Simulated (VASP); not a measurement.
# Zr (C2/c) in VASP: single point with PBE

Aim: the single point of Zr with PBE.

Program: VASP 6.6.1. These are calculated values, not measurements. Logs are shortened: lines on timing, memory, paths and dates and some standing lists are left out, and cuts for length are marked.

**1. The cell of the first run**

The typed cell holds 2 atoms: a = 5.536 Å, b = 5.536 Å, c = 3.167 Å, α = 98.14°, β = 98.14°, γ = 146.90°.

**2. Single point, PBE**

The input, INCAR:

```
ALGO = Normal
EDIFF = 1E-6
ENCUT = 520
GGA = PE
ISIF = 2
ISMEAR = 0
LASPH = True
LCHARG = True
LELF = True
LREAL = False
LVHAR = True
LWAVE = False
NBANDS = 19
NELM = 60
PREC = Accurate
SIGMA = 0.1
```

The input, KPOINTS:

```
k-points
0
Gamma
  6 6 6
```

The input, POSCAR:

```
Zr
1.0
    1.5399695045     -5.3066731147     -0.3390010357
    1.5399695045      5.3066731147     -0.3390010357
   -0.9470131143      0.0000000000      3.0218794088
Zr
2
Direct
    0.8750041098      0.1249958902      0.2500000000
    0.1249958902      0.8750041098      0.7500000000
```

Potentials or basis: VASP PAW PBE potentials, release 64 (Zr_sv).

Command:

```bash
$ cat potpaw_PBE.64/Zr_sv/POTCAR > POTCAR
$ mpirun -np 1 vasp_std > vasp.out
```

OUTCAR:

```text
EDIFF = 1E-6
   ENCUT = 520
   GGA = PE
   ISIF = 2
   ISMEAR = 0
   LASPH = True
   LREAL = False
   NELM = 60
   PREC = Accurate

 ion  position               nearest neighbor table
   1  0.875  0.125  0.250-   2 3.09   2 3.09   2 3.09   2 3.09   2 3.81   2 3.81   2 3.81   2 3.81

   2  0.125  0.875  0.750-   1 3.09   1 3.09   1 3.09   1 3.09   1 3.81   1 3.81   1 3.81   1 3.81

  LATTYP: Found a base centered monoclinic cell.
 ALAT       =     3.1536821508
 B/A-ratio  =     3.3653823442
 C/A-ratio  =     1.0041578702
 COS(beta)  =    -0.4972014888

  Lattice vectors:

 A1 = (   1.5399695045,  -5.3066731147,  -0.3390010357)
 A2 = (   1.5399695045,   5.3066731147,  -0.3390010357)
 A3 = (  -0.9470131143,   0.0000000000,   3.0218794088)

Analysis of symmetry for initial positions (statically):
=====================================================================
 Subroutine PRICEL returns:
 Original cell was already a primitive cell.

 Routine SETGRP: Setting up the symmetry group for a
 base centered monoclinic supercell.

 Subroutine GETGRP returns: Found  4 space group operations
 (whereof  2 operations were pure point group operations)
 out of a pool of  4 trial point group operations.

The static configuration has the point symmetry S_2 .
 The point group associated with its full space group is C_2h.

Analysis of symmetry for dynamics (positions and initial velocities):
=====================================================================
 Subroutine PRICEL returns:
 Original cell was already a primitive cell.

 Routine SETGRP: Setting up the symmetry group for a
 base centered monoclinic supercell.

 Subroutine GETGRP returns: Found  4 space group operations
 (whereof  2 operations were pure point group operations)
 out of a pool of  4 trial point group operations.

The dynamic configuration has the point symmetry S_2 .
 The point group associated with its full space group is C_2h.

 Subroutine INISYM returns: Found  4 space group operations
 (whereof  2 operations are pure point group operations),
 and found     1 'primitive' translations

----------------------------------------------------------------------------------------

                                     Primitive cell

  volume of cell :      45.9830

  direct lattice vectors                    reciprocal lattice vectors
     1.539969504 -5.306673115 -0.339001036     0.348740332 -0.094220991  0.109290154
     1.539969504  5.306673115 -0.339001036     0.348740332  0.094220991  0.109290154
    -0.947013114  0.000000000  3.021879409     0.078244905  0.000000000  0.355440706

  length of vectors
     5.535991991  5.535991991  3.166794752     0.377414562  0.377414562  0.363951042

  position of ions in fractional coordinates (direct lattice)
     0.875004110  0.124995890  0.250000000
     0.124995890  0.875004110  0.750000000

  ion indices of the primitive-cell ions
   primitive index   ion index
                 1           1
                 2           2

----------------------------------------------------------------------------------------

 KPOINTS: k-points

Automatic generation of k-mesh.
 Grid dimensions read from file:
 generate k-points for:    6    6    6

 Generating k-lattice:

  Cartesian coordinates                     Fractional coordinates (reciprocal lattice)
     0.058123389 -0.015703499  0.018215026     0.166666667 -0.000000000  0.000000000
     0.058123389  0.015703499  0.018215026    -0.000000000  0.166666667  0.000000000
     0.013040817  0.000000000  0.059240118     0.000000000  0.000000000  0.166666667

  Length of vectors
     0.062902427  0.062902427  0.060658507

  Shift w.r.t. Gamma in fractional coordinates (k-lattice)
     0.000000000  0.000000000  0.000000000

 Subroutine IBZKPT returns following result:
 ===========================================

 Found     68 irreducible k-points:

 Following reciprocal coordinates:
            Coordinates               Weight
  0.000000  0.000000  0.000000      1.000000
  0.166667 -0.000000  0.000000      4.000000
  0.333333 -0.000000  0.000000      4.000000
  0.500000 -0.000000  0.000000      2.000000
  0.166667  0.166667  0.000000      2.000000
  0.333333  0.166667  0.000000      4.000000
[... 16 lines left out ...]
 -0.333333  0.166667  0.166667      4.000000
 -0.166667  0.166667  0.166667      4.000000
 [... further k-points ...]
   k-points           NKPTS =     68   k-points in BZ     NKDIM =     68   number of bands    NBANDS=     19
   number of dos      NEDOS =    301   number of ions     NIONS =      2
   total plane-waves  NPLWV =  42336
   dimension x,y,z NGX =    42 NGY =   42 NGZ =   24
   dimension x,y,z NGXF=    84 NGYF=   84 NGZF=   48
   ions per type =               2
   NGX,Y,Z   is equivalent  to a cutoff of  12.61, 12.61, 12.60 a.u.
   NGXF,Y,Z  is equivalent  to a cutoff of  25.23, 25.23, 25.20 a.u.
 SYSTEM =  unknown system
   PREC   = accura    normal or accurate (medium, high low for compatibility)
   ISTART =      0    job   : 0-new  1-cont  2-samecut
   ICHARG =      2    charge: 1-file 2-atom 10-const
   ISPIN  =      1    spin polarized calculation?
   LNONCOLLINEAR =      F non collinear calculations
   LSORBIT =      F    spin-orbit coupling
   LASPH  =      T    aspherical Exc in radial PAW
   ENCUT  =  520.0 eV  38.22 Ry    6.18 a.u.  10.29 10.29  5.89*2*pi/ulx,y,z
   NELM   =     60;   NELMIN=  2; NELMDL= -5     # of ELM steps
   EDIFF  = 0.1E-05   stopping-criterion for ELM
   LREAL  =      F    real-space projection
   EDIFFG = 0.1E-04   stopping-criterion for IOM
   NSW    =      0    number of steps for IOM
   IBRION =     -1    ionic relax: 0-MD 1-quasi-New 2-CG
   NFREE  =      0    steps in history (QN), initial steepest desc. (CG)
   ISIF   =      2    stress and relaxation
   ISYM   =      2    0-nonsym 1-usesym 2-fastsym
   POTIM  = 0.5000    time-step for ionic-motion
   TEBEG  =    0.0;   TEEND  =   0.0 temperature during run
   PSTRESS=    0.0 pullay stress
   NELECT =      24.0000    total number of electrons
   NUPDOWN=      -1.0000    fix difference up-down
   EMIN   =  10.00;   EMAX   =-10.00  energy-range for DOS
   EFERMI =   0.00;   METHOD = LEGACY
   ISMEAR =     0;   SIGMA  =   0.10  broadening in eV -4-tet -1-fermi 0-gaus
   EFERMI_NEDOS =   21; number of points for ismear=-14 and -15
   IALGO  =     38    algorithm
   IMIX   =      4    mixing-type and parameters
     AMIX     =   0.40;   BMIX     =  1.00
     AMIX_MAG =   1.60;   BMIX_MAG =  1.00
  volume/ion in A,a.u.               =      22.99       155.15
  Fermi-wavevector in a.u.,A,eV,Ry     =   1.318093  2.490835 23.638353  1.737370
  Thomas-Fermi vector in A             =   2.448088
   LORBIT       =      0    0 simple, 1 ext, 2 COOP (PROOUT), +10 PAW based schemes
   GGA     = PE    functional components
   LHFCALC =     F    Hartree Fock is set to
   AEXX    =    0.0000 exact exchange contribution
   IVDW    =     0    specifies the selected vdW correction
   LEPSILON=     F    determine dielectric tensor
   LRPA    =     F    only Hartree local field effects (RPA)
 non-spin polarized calculation
 Gauss-broadening in eV      SIGMA  =   0.10
  energy-cutoff  :      520.00
  volume of cell :       45.98
 maximum number of plane-waves:      1256
 NGX is ok and might be reduce to    42

 number of electron      24.0000000 magnetization

 Free energy of the ion-electron system (eV)
  ---------------------------------------------------
  ext. energy  EPLUGINS =         0.00000000
  ---------------------------------------------------
  free energy    TOTEN  =       -16.90669466 eV

  energy without entropy =      -16.89247834  energy(sigma->0) =      -16.89958650

 E-fermi :   8.9172     XC(G=0): -11.1287

 val. band max:        8.9095965322   @ k =   0.0000   0.0000   0.3333
 cond. band min:       8.9295949430   @ k =   0.0000   0.0000   0.5000
 fundamental gap:      0.0199984108
 Fermi energy:         8.9172196085

 k-point     1 :       0.0000    0.0000    0.0000
  band No.  band energies     occupation
      1     -39.6499      2.00000
      2     -39.4974      2.00000
      3     -18.1752      2.00000
      4     -17.2870      2.00000
      5     -17.1727      2.00000
      6     -17.1663      2.00000
[... 11 lines left out ...]
     18      12.6174      0.00000
     19      12.6684      0.00000

 k-point     2 :       0.1667   -0.0000    0.0000
  band No.  band energies     occupation
      1     -39.6142      2.00000
      2     -39.4788      2.00000
      3     -18.0911      2.00000
      4     -17.4409      2.00000
      5     -17.3771      2.00000
      6     -17.2927      2.00000
[... 11 lines left out ...]
     18      12.2368      0.00000
     19      13.5898      0.00000

 k-point     3 :       0.3333   -0.0000    0.0000
  band No.  band energies     occupation
      1     -39.5389      2.00000
      2     -39.4444      2.00000
      3     -17.9693      2.00000
      4     -17.8697      2.00000
      5     -17.6872      2.00000
      6     -17.4061      2.00000
[... 11 lines left out ...]
     18      13.1590      0.00000
     19      13.5879      0.00000

 k-point     4 :       0.5000   -0.0000    0.0000
  band No.  band energies     occupation
      1     -39.4972      2.00000
      2     -39.4306      2.00000
      3     -18.0980      2.00000
      4     -18.0315      2.00000
      5     -17.6717      2.00000
      6     -17.4397      2.00000
[... 407 lines left out ...]
     18      12.9334      0.00000
     19      14.0735      0.00000

 k-point    23 :      -0.3333    0.1667    0.1667
  band No.  band energies     occupation
      1     -39.5963      2.00000
      2     -39.4970      2.00000
      3     -17.9774      2.00000
      4     -17.4823      2.00000
      5     -17.3461      2.00000
      6     -17.3003      2.00000
[... 11 lines left out ...]
     18      11.8770      0.00000
     19      13.5129      0.00000

 k-point    24 :      -0.1667    0.1667    0.1667
  band No.  band energies     occupation
      1     -39.6046      2.00000
      2     -39.4897      2.00000
      3     -18.0331      2.00000
      4     -17.4720      2.00000
      5     -17.4125      2.00000
      6     -17.2314      2.00000
[... 11 lines left out ...]
     18      12.5808      0.00000
     19      12.8340      0.00000

 [... further k-points ...]

------------------------ aborting loop because EDIFF is reached ----------------------------------------

  FORCE on cell =-STRESS in cart. coord.  units (eV):
  Direction    XX          YY          ZZ          XY          YZ          ZX
  --------------------------------------------------------------------------------------
  -------------------------------------------------------------------------------------
  Total       -0.0399020      0.0300563     -0.0256837      0.0000000      0.0000000     -0.0055251
  in kB       -1.3902986      1.0472459     -0.8948926      0.0000000      0.0000000     -0.1925085
  external PRESSURE =      -0.4126485 kB  Pullay stress =       0.0000000 kB

 VOLUME and BASIS-vectors are now :
 -----------------------------------------------------------------------------
  energy-cutoff  :      520.00
  volume of cell :       45.98
      direct lattice vectors                 reciprocal lattice vectors
     1.539969504 -5.306673115 -0.339001036     0.348740332 -0.094220991  0.109290154
     1.539969504  5.306673115 -0.339001036     0.348740332  0.094220991  0.109290154
    -0.947013114  0.000000000  3.021879409     0.078244905  0.000000000  0.355440706

 POSITION                                       TOTAL-FORCE (eV/Angst)
 -----------------------------------------------------------------------------------
      1.30322     -3.98005      0.41647        -0.000000      0.001149      0.000000
      0.82971      3.98005      1.92741         0.000000     -0.001149     -0.000000
 -----------------------------------------------------------------------------------
    total drift:                               -0.000000     -0.000000      0.000000

  FREE ENERGIE OF THE ION-ELECTRON SYSTEM (eV)
  ---------------------------------------------------
  free  energy   TOTEN  =       -16.9066946639 eV

  energy  without entropy=      -16.8924783359  energy(sigma->0) =      -16.89958650
```

Run time: 42 s. Hardware: 1 thread of Intel Xeon Platinum 8488C (Sapphire Rapids), shared host; peak memory 0.21 GiB.

Results:

* Free energy: -16.9067 eV
* Pressure: 0.0 GPa
* Band gap on the k mesh: zero (bands 12 and 13 overlap by 1.32 eV)

Levels at points of the mesh, in eV from the Fermi level:
```csv
k point,band 8,band 9,band 10,band 11,band 12,band 13,band 14,band 15,band 16,band 17
"(0.00, 0.00, 0.00)",-26.03,-5.44,-2.82,0.37,1.04,1.05,1.46,1.50,2.07,2.35
"(0.50, 0.00, 0.00)",-26.14,-2.57,-2.44,-1.94,-0.16,0.82,1.59,2.83,4.10,5.36
"(0.50, 0.50, 0.00)",-26.03,-3.85,-3.85,-0.23,-0.23,1.21,1.22,2.09,2.10,2.62
"(0.00, 0.00, 0.50)",-26.20,-2.11,-2.11,-0.85,-0.85,0.01,0.01,3.61,3.61,5.63
"(0.50, 0.00, 0.50)",-26.14,-2.57,-2.44,-1.94,-0.16,0.83,1.59,2.83,4.09,5.37
"(0.50, 0.50, 0.50)",-26.27,-2.86,-2.86,-1.03,-1.03,2.06,2.06,2.83,2.83,5.62
```

Caveat: the k points lie up to 0.40 Å⁻¹ apart, too coarse for converged energies and pressures of a metal.
